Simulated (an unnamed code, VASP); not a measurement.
# One calculation of Os, two programs

```xyz
2
Lattice="2.1713 1.2536 1.7728 -2.1713 1.2536 1.7728 0.0000 -2.5072 1.7728" Properties=species:S:1:pos:R:3 pbc="T T T"
Os    0.0000    0.0000    1.3296
Os    0.0000    0.0000    3.9889
```

Alike in both runs: functional r2SCAN; k mesh 18 × 18 × 18; occupations gaussian, width 0.1 eV; no spin polarisation.

The unnamed code relaxed the structure, and its values are those at the end. VASP's run is a single point on that final structure, the one shown.

|  | VASP | unnamed code |
| --- | --- | --- |
| version | VASP 6.6.1 | unnamed code |
| potentials or method | VASP PAW PBE potentials, release 64 (Os_sv_GW) | scalar-relativistic, plane waves, PAW |
| plane-wave cutoff (eV) | 620 | 500 |
| valence electrons in the cell | 32 | 32 |

|  | VASP | unnamed code | unnamed code less VASP |
| --- | --- | --- | --- |
| gap on the k mesh at the Fermi level (eV) | none | none | - |
| pressure (GPa) | -0.7 | 0.0 | +0.70 |

VASP's potentials were made for PBE, not for r2SCAN. A gap of «none» marks a metal or a gap that the smearing closes.

Spin-orbit coupling is off throughout.
